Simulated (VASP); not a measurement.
# Ru2Pt (Fm-3m) in VASP: single point with r2SCAN

Aim: the single point of Ru2Pt with r2SCAN.

Everything below comes from runs of VASP 6.6.1. Logs are shortened: lines on timing, memory, paths and dates and some standing lists are left out, and cuts for length are marked.

### Step 1. The cell of the first run

The structure is cubic, space group Fm-3m (No. 225). The conventional cell has a = 5.585 Å, b = 5.585 Å, c = 5.585 Å, α = 90.00°, β = 90.00°, γ = 90.00°. Pt (site symmetry m-3m) has 8 Ru at 2.42 Å within 3.2 Å. Within 3.2 Å of Ru (site symmetry -43m) lie 4 Pt at 2.42 Å and 6 Ru at 2.79 Å.

### Step 2. Single point, r2SCAN

File POSCAR:

```
Ru2Pt
1.0
    0.0000000000      2.7927338800      2.7927338800
    2.7927338800      0.0000000000      2.7927338800
    2.7927338800      2.7927338800      0.0000000000
Pt Ru
1 2
Direct
    0.0000000000      0.0000000000      0.0000000000
    0.2500000000      0.2500000000      0.2500000000
    0.7500000000      0.7500000000      0.7500000000
```

File INCAR.step1:

```
  PREC = Accurate
  ENCUT = 550
  ISMEAR = -1
  SIGMA = 0.1
  LREAL = F
  LASPH = T
  NELM = 120
  NBANDS = 26
  GGA = PE
  ALGO = Normal
  EDIFF = 1E-5
  LWAVE = T
  LCHARG = F
  GGA_COMPAT = F
```

File INCAR.step2:

```
  PREC = Accurate
  ENCUT = 550
  EDIFF = 1E-6
  ISMEAR = -1
  SIGMA = 0.1
  LREAL = F
  LASPH = T
  NELM = 120
  ALGO = Normal
  ISIF = 2
  LWAVE = F
  LCHARG = F
  METAGGA = R2SCAN
  LMIXTAU = T
  NBANDS = 26
  ISTART = 1
  GGA_COMPAT = F
```

File KPOINTS:

```
Automatic mesh
0
Gamma
  10 10 10
```

Potentials or basis: VASP PAW PBE potentials, release 64 (Pt, Ru_pv).

The run is started by

```
> cat potpaw_PBE.64/Pt/POTCAR potpaw_PBE.64/Ru_pv/POTCAR > POTCAR
> cp INCAR.step1 INCAR
> mpirun -np 1 vasp_std > vasp.out
> cp INCAR.step2 INCAR
> mpirun -np 1 vasp_std > vasp.out
```

OUTCAR:

```text
PREC = Accurate
   ENCUT = 550
   EDIFF = 1E-6
   ISMEAR = -1
   LREAL = F
   LASPH = T
   NELM = 120
   ISIF = 2
   METAGGA = R2SCAN
   ISTART = 1

 ion  position               nearest neighbor table
   1  0.000  0.000  0.000-   3 2.42   3 2.42   3 2.42   2 2.42   3 2.42   2 2.42   2 2.42   2 2.42

   2  0.250  0.250  0.250-   1 2.42   1 2.42   1 2.42   1 2.42   3 2.79   3 2.79   3 2.79   3 2.79
                             3 2.79   3 2.79
   3  0.750  0.750  0.750-   1 2.42   1 2.42   1 2.42   1 2.42   2 2.79   2 2.79   2 2.79   2 2.79
                             2 2.79   2 2.79

  LATTYP: Found a face centered cubic cell.
 ALAT       =     5.5854677600

  Lattice vectors:

 A1 = (   0.0000000000,   2.7927338800,   2.7927338800)
 A2 = (   2.7927338800,   0.0000000000,   2.7927338800)
 A3 = (   2.7927338800,   2.7927338800,   0.0000000000)

Analysis of symmetry for initial positions (statically):
=====================================================================
 Subroutine PRICEL returns:
 Original cell was already a primitive cell.

 Routine SETGRP: Setting up the symmetry group for a
 face centered cubic supercell.

 Subroutine GETGRP returns: Found 48 space group operations
 (whereof 48 operations were pure point group operations)
 out of a pool of 48 trial point group operations.

The static configuration has the point symmetry O_h .

Analysis of symmetry for dynamics (positions and initial velocities):
=====================================================================
 Subroutine PRICEL returns:
 Original cell was already a primitive cell.

 Routine SETGRP: Setting up the symmetry group for a
 face centered cubic supercell.

 Subroutine GETGRP returns: Found 48 space group operations
 (whereof 48 operations were pure point group operations)
 out of a pool of 48 trial point group operations.

The dynamic configuration has the point symmetry O_h .

 Subroutine INISYM returns: Found 48 space group operations
 (whereof 48 operations are pure point group operations),
 and found     1 'primitive' translations

----------------------------------------------------------------------------------------

                                     Primitive cell

  volume of cell :      43.5631

[... 84 lines left out ...]
   ISPIN  =      1    spin polarized calculation?
   LNONCOLLINEAR =      F non collinear calculations
   LSORBIT =      F    spin-orbit coupling
   LASPH  =      T    aspherical Exc in radial PAW
   ENCUT  =  550.0 eV  40.42 Ry    6.36 a.u.   7.55  7.55  7.55*2*pi/ulx,y,z
   NELM   =    120;   NELMIN=  2; NELMDL=  0     # of ELM steps
   EDIFF  = 0.1E-05   stopping-criterion for ELM
   LREAL  =      F    real-space projection
   EDIFFG = 0.1E-04   stopping-criterion for IOM
   NSW    =      0    number of steps for IOM
   IBRION =     -1    ionic relax: 0-MD 1-quasi-New 2-CG
   NFREE  =      0    steps in history (QN), initial steepest desc. (CG)
   ISIF   =      2    stress and relaxation
   ISYM   =      2    0-nonsym 1-usesym 2-fastsym
   POTIM  = 0.5000    time-step for ionic-motion
   TEBEG  =    0.0;   TEEND  =   0.0 temperature during run
   PSTRESS=    0.0 pullay stress
   NELECT =      38.0000    total number of electrons
   NUPDOWN=      -1.0000    fix difference up-down
   EMIN   =  10.00;   EMAX   =-10.00  energy-range for DOS
   EFERMI =   0.00;   METHOD = LEGACY
   ISMEAR =    -1;   SIGMA  =   0.10  broadening in eV -4-tet -1-fermi 0-gaus
   EFERMI_NEDOS =   21; number of points for ismear=-14 and -15
   IALGO  =     38    algorithm
   IMIX   =      4    mixing-type and parameters
     AMIX     =   0.40;   BMIX     =  1.00
     AMIX_MAG =   1.60;   BMIX_MAG =  1.00
  volume/ion in A,a.u.               =      14.52        97.99
  Fermi-wavevector in a.u.,A,eV,Ry     =   1.564215  2.955938 33.290312  2.446769
  Thomas-Fermi vector in A             =   2.666872
   LORBIT       =      0    0 simple, 1 ext, 2 COOP (PROOUT), +10 PAW based schemes
   METAGGA = R2SCAN    functional components
   LHFCALC =     F    Hartree Fock is set to
   AEXX    =    0.0000 exact exchange contribution
   IVDW    =     0    specifies the selected vdW correction
   LEPSILON=     F    determine dielectric tensor
   LRPA    =     F    only Hartree local field effects (RPA)
 non-spin polarized calculation
  energy-cutoff  :      550.00
  volume of cell :       43.56
 maximum number of plane-waves:      1298
   NGX = 15   NGY = 15   NGZ = 15

 number of electron      38.0000000 magnetization

 Free energy of the ion-electron system (eV)
  ---------------------------------------------------
  ext. energy  EPLUGINS =         0.00000000
  ---------------------------------------------------
  free energy    TOTEN  =       -98.79339544 eV

  energy without entropy =      -98.65114614  energy(sigma->0) =      -98.72227079

 E-fermi :  11.9181     XC(G=0): -14.5562

 val. band max:       11.9145136206   @ k =  -0.3000   0.3000   0.1000
 cond. band min:      11.9260619316   @ k =  -0.4000   0.1000   0.0000
 fundamental gap:      0.0115483110
 Fermi energy:        11.9181271384

 k-point     1 :       0.0000    0.0000    0.0000
  band No.  band energies     occupation
      1     -32.4209      2.00000
      2     -32.4209      2.00000
      3     -32.4209      2.00000
      4     -32.0543      2.00000
      5     -32.0543      2.00000
      6     -32.0543      2.00000
[... 685 lines left out ...]
     25      17.7509      0.00000
     26      21.0131      0.00000

 [... further k-points ...]

------------------------ aborting loop because EDIFF is reached ----------------------------------------

  FORCE on cell =-STRESS in cart. coord.  units (eV):
  Direction    XX          YY          ZZ          XY          YZ          ZX
  --------------------------------------------------------------------------------------
  -------------------------------------------------------------------------------------
  Total       14.5691457     14.5691457     14.5691457     -0.0000000      0.0000000      0.0000000
  in kB      535.8287511    535.8287511    535.8287511     -0.0000000      0.0000000      0.0000000
  external PRESSURE =     535.8287511 kB  Pullay stress =       0.0000000 kB

 VOLUME and BASIS-vectors are now :
 -----------------------------------------------------------------------------
  energy-cutoff  :      550.00
  volume of cell :       43.56
      direct lattice vectors                 reciprocal lattice vectors
     0.000000000  2.792733880  2.792733880    -0.179036035  0.179036035  0.179036035
     2.792733880  0.000000000  2.792733880     0.179036035 -0.179036035  0.179036035
     2.792733880  2.792733880  0.000000000     0.179036035  0.179036035 -0.179036035

 POSITION                                       TOTAL-FORCE (eV/Angst)
 -----------------------------------------------------------------------------------
      0.00000      0.00000      0.00000         0.000000     -0.000000      0.000000
      1.39637      1.39637      1.39637         0.000000      0.000000      0.000000
      4.18910      4.18910      4.18910        -0.000000     -0.000000     -0.000000
 -----------------------------------------------------------------------------------
    total drift:                               -0.000000      0.000000      0.000000

  FREE ENERGIE OF THE ION-ELECTRON SYSTEM (eV)
  ---------------------------------------------------
  free  energy   TOTEN  =       -98.7933954428 eV

  energy  without entropy=      -98.6511461351  energy(sigma->0) =      -98.72227079
```

OUTCAR.step1:

```text
PREC = Accurate
   ENCUT = 550
   ISMEAR = -1
   LREAL = F
   LASPH = T
[... 922 lines left out ...]
      0.00000      0.00000      0.00000         0.000000     -0.000000      0.000000
      1.39637      1.39637      1.39637        -0.000000     -0.000000     -0.000000
      4.18910      4.18910      4.18910         0.000000      0.000000      0.000000
 -----------------------------------------------------------------------------------
    total drift:                               -0.000000      0.000000      0.000000

  FREE ENERGIE OF THE ION-ELECTRON SYSTEM (eV)
  ---------------------------------------------------
  free  energy   TOTEN  =       -20.8594815409 eV

  energy  without entropy=      -20.7096192979  energy(sigma->0) =      -20.78455042
```

Run time: 4.9 min. Hardware: 1 thread of Intel Xeon 8481C, shared host; peak memory 0.21 GiB.

What came out:

| Item | Value |
| --- | --- |
| Free energy | -98.7934 eV |
| Pressure | 53.6 GPa |
| Band gap on the k mesh | zero (bands 19 and 20 overlap by 1.45 eV) |

Caveat: the cell stands under pressure; the PAW data sets were made with another functional, which shifts forces and pressure a little; spin-orbit coupling is left out, which moves the levels of the heavy elements.
